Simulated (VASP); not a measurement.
# NiSO in VASP: single point with r2SCAN

Aim: the single point of NiSO with r2SCAN.

Everything below comes from runs of VASP 6.6.1. Logs are shortened: lines on timing, memory, paths and dates and some standing lists are left out, and cuts for length are marked.

## Step 1: The cell of the first run

The cell holds a slab with vacuum, 3 atoms: a = 3.414 Å, b = 3.414 Å, c = 29.097 Å, α = 90.00°, β = 90.00°, γ = 120.00°.

## Step 2: Single point, r2SCAN

Contents of POSCAR:

```
NiSO
1.0
    3.4144144047      0.0000000000      0.0000000000
   -1.7072072024      2.9569696135      0.0000000000
    0.0000000000      0.0000000000     29.0965856008
Ni O S
1 1 1
Direct
    0.3333333333      0.6666666667      0.3093977121
    0.6666666667      0.3333333333      0.3383742404
    0.6666666667      0.3333333333      0.2801719777
```

Contents of INCAR.step1:

```
SYSTEM = NiSO
ALGO = Normal ; DIPOL = 0.5 0.5 0.309
EDIFF = 1E-4 ; ENCUT = 520
GGA = PE ; IDIPOL = 3
ISMEAR = 0 ; LASPH = .True.
LCHARG = .False. ; LDIPOL = .True.
LREAL = .False. ; LWAVE = .True.
NBANDS = 18 ; NELM = 80
PREC = Accurate ; SIGMA = 0.01
```

Contents of INCAR.step2:

```
SYSTEM = NiSO
ALGO = Normal ; DIPOL = 0.5 0.5 0.309
EDIFF = 1E-6 ; ENCUT = 520
IDIPOL = 3 ; ISIF = 2
ISMEAR = 0 ; ISTART = 1
LASPH = .True. ; LCHARG = .False.
LDIPOL = .True. ; LMIXTAU = .True.
LREAL = .False. ; LWAVE = .False.
METAGGA = R2SCAN ; NBANDS = 18
NELM = 80 ; PREC = Accurate
SIGMA = 0.01
```

Contents of KPOINTS:

```
k-points
0
Gamma
  12 12 1
  0 0 0
```

Potentials or basis: VASP PAW PBE potentials, release 64 (Ni, O, S).

Run with:

```
cat potpaw_PBE.64/Ni/POTCAR potpaw_PBE.64/O/POTCAR potpaw_PBE.64/S/POTCAR > POTCAR
cp INCAR.step1 INCAR
mpirun -np 1 vasp_std > vasp.out
cp INCAR.step2 INCAR
mpirun -np 1 vasp_std > vasp.out
```

OUTCAR:

```text
SYSTEM = NiSO
   EDIFF = 1E-6
   ENCUT = 520
   ISIF = 2
   ISMEAR = 0
   ISTART = 1
   LASPH = .True.
   LREAL = .False.
   METAGGA = R2SCAN
   NELM = 80
   PREC = Accurate

 ion  position               nearest neighbor table
   1  0.333  0.667  0.309-   2 2.14   2 2.14   2 2.14   3 2.15   3 2.15   3 2.15
   2  0.667  0.333  0.338-   3 1.69   1 2.14   1 2.14   1 2.14
   3  0.667  0.333  0.280-   2 1.69   1 2.15   1 2.15   1 2.15

  LATTYP: Found a hexagonal cell.
 ALAT       =     3.4144144047
 C/A-ratio  =     8.5216913216

  Lattice vectors:

 A1 = (   3.4144144047,   0.0000000000,   0.0000000000)
 A2 = (  -1.7072072024,   2.9569696135,   0.0000000000)
 A3 = (   0.0000000000,   0.0000000000,  29.0965856008)

Analysis of symmetry for initial positions (statically):
=====================================================================
 Subroutine PRICEL returns:
 Original cell was already a primitive cell.

 Routine SETGRP: Setting up the symmetry group for a
 hexagonal supercell.

 Subroutine GETGRP returns: Found  6 space group operations
 (whereof  6 operations were pure point group operations)
 out of a pool of 24 trial point group operations.

The static configuration has the point symmetry C_3v.

Analysis of symmetry for dynamics (positions and initial velocities):
=====================================================================
 Subroutine PRICEL returns:
 Original cell was already a primitive cell.

 Routine SETGRP: Setting up the symmetry group for a
 hexagonal supercell.

 Subroutine GETGRP returns: Found  6 space group operations
 (whereof  6 operations were pure point group operations)
 out of a pool of 24 trial point group operations.

The dynamic configuration has the point symmetry C_3v.

 Subroutine INISYM returns: Found  6 space group operations
 (whereof  6 operations are pure point group operations),
 and found     1 'primitive' translations

----------------------------------------------------------------------------------------

                                     Primitive cell

  volume of cell :     293.7684

  direct lattice vectors                    reciprocal lattice vectors
     3.414414405  0.000000000  0.000000000     0.292875990  0.169092032  0.000000000
    -1.707207202  2.956969614  0.000000000     0.000000000  0.338184064  0.000000000
     0.000000000  0.000000000 29.096585601     0.000000000  0.000000000  0.034368294

  length of vectors
     3.414414405  3.414414405 29.096585601     0.338184064  0.338184064  0.034368294
[... 83 lines left out ...]
   ISIF   =      2    stress and relaxation
   ISYM   =      2    0-nonsym 1-usesym 2-fastsym
   POTIM  = 0.5000    time-step for ionic-motion
   TEBEG  =    0.0;   TEEND  =   0.0 temperature during run
   PSTRESS=    0.0 pullay stress
   NELECT =      22.0000    total number of electrons
   NUPDOWN=      -1.0000    fix difference up-down
   EMIN   =  10.00;   EMAX   =-10.00  energy-range for DOS
   EFERMI =   0.00;   METHOD = LEGACY
   ISMEAR =     0;   SIGMA  =   0.01  broadening in eV -4-tet -1-fermi 0-gaus
   EFERMI_NEDOS =   21; number of points for ismear=-14 and -15
   IALGO  =     38    algorithm
   IMIX   =      4    mixing-type and parameters
     AMIX     =   0.40;   BMIX     =  1.00
     AMIX_MAG =   1.60;   BMIX_MAG =  1.00
  volume/ion in A,a.u.               =      97.92       660.82
  Fermi-wavevector in a.u.,A,eV,Ry     =   0.690050  1.304006  6.478676  0.476169
  Thomas-Fermi vector in A             =   1.771309
   LORBIT       =      0    0 simple, 1 ext, 2 COOP (PROOUT), +10 PAW based schemes
   METAGGA = R2SCAN    functional components
   LHFCALC =     F    Hartree Fock is set to
   AEXX    =    0.0000 exact exchange contribution
   IVDW    =     0    specifies the selected vdW correction
   LEPSILON=     F    determine dielectric tensor
   LRPA    =     F    only Hartree local field effects (RPA)
 non-spin polarized calculation
 Gauss-broadening in eV      SIGMA  =   0.01
  energy-cutoff  :      520.00
  volume of cell :      293.77
 maximum number of plane-waves:      7959
 NGX is ok and might be reduce to    28
   NGX = 13   NGY = 13   NGZ =109

 number of electron      22.0000002 magnetization

 dipolmoment           0.000000      0.000000      0.096682 electrons x Angstroem

 Free energy of the ion-electron system (eV)
  ---------------------------------------------------
  ext. energy  EPLUGINS =         0.00000000
  ---------------------------------------------------
  free energy    TOTEN  =       -26.37758425 eV

  energy without entropy =      -26.37758425  energy(sigma->0) =      -26.37758425

 E-fermi :  -3.0150     XC(G=0):  -1.8710

 val. band max:       -3.0708352130   @ k =   0.0000   0.0000   0.0000
 cond. band min:      -2.7847122363   @ k =   0.3333   0.3333   0.0000
 fundamental gap:      0.2861229767
 Fermi energy:        -3.0150148145

 k-point     1 :       0.0000    0.0000    0.0000
  band No.  band energies     occupation
      1     -25.9869      2.00000
      2     -17.8472      2.00000
      3     -10.4537      2.00000
      4     -10.0870      2.00000
      5     -10.0870      2.00000
      6      -6.7247      2.00000
[... 376 lines left out ...]
      5      -9.6457      2.00000
      6      -8.1921      2.00000
[... 10 lines left out ...]
     17       6.0285      0.00000
     18       6.2054      0.00000

------------------------ aborting loop because EDIFF is reached ----------------------------------------

 vacuum level on the upper side and lower side of the slab       (xc-potential included)         0.796        -0.908

  FORCE on cell =-STRESS in cart. coord.  units (eV):
  Direction    XX          YY          ZZ          XY          YZ          ZX
  --------------------------------------------------------------------------------------
  -------------------------------------------------------------------------------------
  Total        0.0617538      0.0617538     -0.0675378     -0.0000000      0.0000000     -0.0000000
  in kB        0.3367978      0.3367978     -0.3683432     -0.0000000      0.0000000     -0.0000000
  external PRESSURE =       0.1017508 kB  Pullay stress =       0.0000000 kB

 VOLUME and BASIS-vectors are now :
 -----------------------------------------------------------------------------
  energy-cutoff  :      520.00
  volume of cell :      293.77
      direct lattice vectors                 reciprocal lattice vectors
     3.414414405  0.000000000  0.000000000     0.292875990  0.169092032  0.000000000
    -1.707207202  2.956969614  0.000000000     0.000000000  0.338184064  0.000000000
     0.000000000  0.000000000 29.096585601     0.000000000  0.000000000  0.034368294

 POSITION                                       TOTAL-FORCE (eV/Angst)
 -----------------------------------------------------------------------------------
     -0.00000      1.97131      9.00242        -0.000000     -0.000000      0.001501
      1.70721      0.98566      9.84554         0.000000     -0.000000     -0.018571
      1.70721      0.98566      8.15205         0.000000      0.000000      0.017070
 -----------------------------------------------------------------------------------
    total drift:                               -0.000015      0.000008     -0.000157

  FREE ENERGIE OF THE ION-ELECTRON SYSTEM (eV)
  ---------------------------------------------------
  free  energy   TOTEN  =       -26.3775842474 eV

  energy  without entropy=      -26.3775842474  energy(sigma->0) =      -26.37758425

 vacuum level on the upper side and lower side of the slab         2.287         0.559
```

Run time: 7.1 min. Hardware: 1 thread of Intel Xeon Platinum 8375C at 2.90GHz (Ice Lake), shared host; peak memory 0.51 GiB.

What came out:

* Free energy: -26.3776 eV
* Largest force: 0.019 eV/Å
* Band gap on the k mesh: 0.29 eV (least direct gap 0.77 eV)

Forces on the atoms (eV/Å):
```
Ni   0.000  0.000  0.002
O    0.000  0.000 -0.019
S    0.000  0.000  0.017
```

Levels at points of the mesh, in eV from the valence-band top:
```tsv
k point	band 7	band 8	band 9	band 10	band 11	band 12	band 13	band 14	band 15	band 16
(0.00, 0.00, 0.00)	-3.65	-2.16	-1.10	-1.10	0.00	0.80	0.80	3.31	3.94	4.50
(0.50, 0.00, 0.00)	-4.35	-2.54	-2.41	-1.90	-1.46	0.64	2.13	5.33	6.43	7.91
```

Caveat: semilocal functionals underestimate gaps, and a narrow one can read as zero; the PAW data sets were made with another functional, which shifts forces and pressure a little; the run has no spin polarisation.
